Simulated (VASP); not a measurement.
# C in VASP: single point with PBEsol

Aim: the single point of C with PBEsol.

All numbers are computed with VASP 6.6.1; they aren't measurements. Logs are shortened: lines on timing, memory, paths and dates and some standing lists are left out, and cuts for length are marked.

## 1. The cell of the first run

The cell holds a slab with vacuum, 8 atoms: a = 4.917 Å, b = 4.917 Å, c = 21.797 Å, α = 90.00°, β = 90.00°, γ = 120.00°.

## 2. Single point, PBEsol

INCAR

```
PREC = Accurate ; ENCUT = 520
EDIFF = 1E-6 ; ISMEAR = 0
SIGMA = 0.04 ; LREAL = F
LASPH = T ; NELM = 120
ALGO = Normal ; ISIF = 2
LWAVE = F ; LCHARG = F
LDIPOL = T ; IDIPOL = 3
DIPOL = 0.5 0.5 0.625 ; GGA = PS
NBANDS = 26 ; GGA_COMPAT = F
NELMDL = -8
```

KPOINTS

```
regular mesh
0
Gamma
  9 9 1
```

POSCAR

```
C
1.0
    4.9173768048      0.0000000000      0.0000000000
   -2.4586884024      4.2585732329      0.0000000000
    0.0000000000      0.0000000000     21.7969417817
C
8
Direct
    0.8341188275      0.3348155409      0.6240170781
    0.8340300467      0.8325478391      0.6240170781
    0.3333333333      0.3333333333      0.6289717351
    0.3318511257      0.8326366199      0.6240170781
    0.0014822076      0.1674521609      0.6240170781
    0.0000000000      0.6666666667      0.6289717351
    0.4992145058      0.1673633801      0.6240170781
    0.4993032866      0.6651844591      0.6240170781
```

Potentials or basis: VASP PAW PBE potentials, release 64 (C).

Started as:

```
cat potpaw_PBE.64/C/POTCAR > POTCAR
mpirun -np 1 vasp_std > vasp.out
```

OUTCAR:

```text
PREC = Accurate
   ENCUT = 520
   EDIFF = 1E-6
   ISMEAR = 0
   LREAL = F
   LASPH = T
   NELM = 120
   ISIF = 2
   GGA = PS
   NELMDL = -8

 ion  position               nearest neighbor table
   1  0.834  0.335  0.624-   6 1.42   5 1.43   7 1.43
   2  0.834  0.833  0.624-   6 1.42   8 1.43   5 1.43
   3  0.333  0.333  0.629-   7 1.42   5 1.42   8 1.42
   4  0.332  0.833  0.624-   6 1.42   7 1.43   8 1.43
   5  0.001  0.167  0.624-   3 1.42   1 1.43   2 1.43
   6  0.000  0.667  0.629-   4 1.42   2 1.42   1 1.42
   7  0.499  0.167  0.624-   3 1.42   4 1.43   1 1.43
   8  0.499  0.665  0.624-   3 1.42   2 1.43   4 1.43

  LATTYP: Found a hexagonal cell.
 ALAT       =     4.9173768048
 C/A-ratio  =     4.4326360673

  Lattice vectors:

 A1 = (   4.9173768048,   0.0000000000,   0.0000000000)
 A2 = (  -2.4586884024,   4.2585732329,   0.0000000000)
 A3 = (   0.0000000000,   0.0000000000,  21.7969417817)

Analysis of symmetry for initial positions (statically):
=====================================================================
 Subroutine PRICEL returns:
 Original cell was already a primitive cell.

 Routine SETGRP: Setting up the symmetry group for a
 hexagonal supercell.

 Subroutine GETGRP returns: Found  6 space group operations
 (whereof  2 operations were pure point group operations)
 out of a pool of 24 trial point group operations.

The static configuration has the point symmetry C_1h.
 The point group associated with its full space group is C_3v.

Analysis of symmetry for dynamics (positions and initial velocities):
=====================================================================
 Subroutine PRICEL returns:
 Original cell was already a primitive cell.

 Routine SETGRP: Setting up the symmetry group for a
 hexagonal supercell.

 Subroutine GETGRP returns: Found  6 space group operations
 (whereof  2 operations were pure point group operations)
 out of a pool of 24 trial point group operations.

The dynamic configuration has the point symmetry C_1h.
 The point group associated with its full space group is C_3v.

 Subroutine INISYM returns: Found  6 space group operations
 (whereof  2 operations are pure point group operations),
 and found     1 'primitive' translations

[... 103 lines left out ...]
   PSTRESS=    0.0 pullay stress
   NELECT =      32.0000    total number of electrons
   NUPDOWN=      -1.0000    fix difference up-down
   EMIN   =  10.00;   EMAX   =-10.00  energy-range for DOS
   EFERMI =   0.00;   METHOD = LEGACY
   ISMEAR =     0;   SIGMA  =   0.04  broadening in eV -4-tet -1-fermi 0-gaus
   EFERMI_NEDOS =   21; number of points for ismear=-14 and -15
   IALGO  =     38    algorithm
   IMIX   =      4    mixing-type and parameters
     AMIX     =   0.40;   BMIX     =  1.00
     AMIX_MAG =   1.60;   BMIX_MAG =  1.00
  volume/ion in A,a.u.               =      57.06       385.03
  Fermi-wavevector in a.u.,A,eV,Ry     =   0.675036  1.275634  6.199820  0.455674
  Thomas-Fermi vector in A             =   1.751933
   LORBIT       =      0    0 simple, 1 ext, 2 COOP (PROOUT), +10 PAW based schemes
   GGA     = PS    functional components
   LHFCALC =     F    Hartree Fock is set to
   AEXX    =    0.0000 exact exchange contribution
   IVDW    =     0    specifies the selected vdW correction
   LEPSILON=     F    determine dielectric tensor
   LRPA    =     F    only Hartree local field effects (RPA)
 non-spin polarized calculation
 Gauss-broadening in eV      SIGMA  =   0.04
  energy-cutoff  :      520.00
  volume of cell :      456.45
 maximum number of plane-waves:     12312
 NGX is ok and might be reduce to    40

 dipolmoment           0.000000      0.000000      0.000018 electrons x Angstroem

 number of electron      32.0000001 magnetization

 dipolmoment           0.000000      0.000000     -0.000032 electrons x Angstroem

 Free energy of the ion-electron system (eV)
  ---------------------------------------------------
  ext. energy  EPLUGINS =         0.00000000
  ---------------------------------------------------
  free energy    TOTEN  =       -76.96892924 eV

  energy without entropy =      -76.96781479  energy(sigma->0) =      -76.96837201

 E-fermi :  -2.9275     XC(G=0):  -1.9867

 val. band max:       -2.9275198523   @ k =   0.3333   0.3333   0.0000
 cond. band min:      -2.9275197784   @ k =   0.3333   0.3333   0.0000
 fundamental gap:      0.0000000739
 Fermi energy:        -2.9275198153

 k-point     1 :       0.0000    0.0000    0.0000
  band No.  band energies     occupation
      1     -22.4597      2.00000
      2     -17.2211      2.00000
      3     -17.1005      2.00000
      4     -17.1005      2.00000
      5     -16.2075      2.00000
      6     -16.2075      2.00000
[... 337 lines left out ...]
     25       3.9619      0.00000
     26       3.9620      0.00000

------------------------ aborting loop because EDIFF is reached ----------------------------------------

 vacuum level on the upper side and lower side of the slab       (xc-potential included)        -0.006        -0.006

  FORCE on cell =-STRESS in cart. coord.  units (eV):
  Direction    XX          YY          ZZ          XY          YZ          ZX
  --------------------------------------------------------------------------------------
  -------------------------------------------------------------------------------------
  Total        0.1767542      0.1767542     -0.3427323      0.0000000      0.0000000      0.0000000
  in kB        0.6204220      0.6204220     -1.2030189      0.0000000      0.0000000      0.0000000
  external PRESSURE =       0.0126084 kB  Pullay stress =       0.0000000 kB

 VOLUME and BASIS-vectors are now :
 -----------------------------------------------------------------------------
  energy-cutoff  :      520.00
  volume of cell :      456.45
      direct lattice vectors                 reciprocal lattice vectors
     4.917376805  0.000000000  0.000000000     0.203360458  0.117410215  0.000000000
    -2.458688402  4.258573233  0.000000000     0.000000000  0.234820431  0.000000000
     0.000000000  0.000000000 21.796941782     0.000000000  0.000000000  0.045877996

 POSITION                                       TOTAL-FORCE (eV/Angst)
 -----------------------------------------------------------------------------------
      3.27847      1.42584     13.60166        -0.018541     -0.429164      0.464633
      2.05426      3.54547     13.60166        -0.362397      0.230639      0.464633
      0.81956      1.41952     13.70966         0.000000      0.000000     -1.393898
     -0.41536      3.54584     13.60166         0.380938      0.198525      0.464633
     -0.40442      0.71311     13.60166        -0.362397     -0.230639      0.464633
     -1.63913      2.83905     13.70966         0.000000      0.000000     -1.393898
      2.04333      0.71273     13.60166         0.380938     -0.198525      0.464633
      0.81978      2.83274     13.60166        -0.018541      0.429164      0.464633
 -----------------------------------------------------------------------------------
    total drift:                               -0.000050     -0.000006     -0.000121

  FREE ENERGIE OF THE ION-ELECTRON SYSTEM (eV)
  ---------------------------------------------------
  free  energy   TOTEN  =       -76.9689292371 eV

  energy  without entropy=      -76.9678147886  energy(sigma->0) =      -76.96837201

 vacuum level on the upper side and lower side of the slab         1.382         1.382
```

It took 3.9 min on 1 thread of Intel Xeon 8481C, shared host; peak memory 0.59 GiB.

What came out:

```yaml
Free_energy: -76.9689 eV
Largest_force: 1.394 eV/Å
Band_gap_on_the_k_mesh: zero (filled and empty bands touch)
```

Forces on the atoms (eV/Å):
```
C   -0.019 -0.429  0.465
C   -0.362  0.231  0.465
C    0.000  0.000 -1.394
C    0.381  0.199  0.465
C   -0.362 -0.231  0.465
C    0.000  0.000 -1.394
C    0.381 -0.199  0.465
C   -0.019  0.429  0.465
```

Caveat: the PAW data sets were made with another functional, which shifts forces and pressure a little.
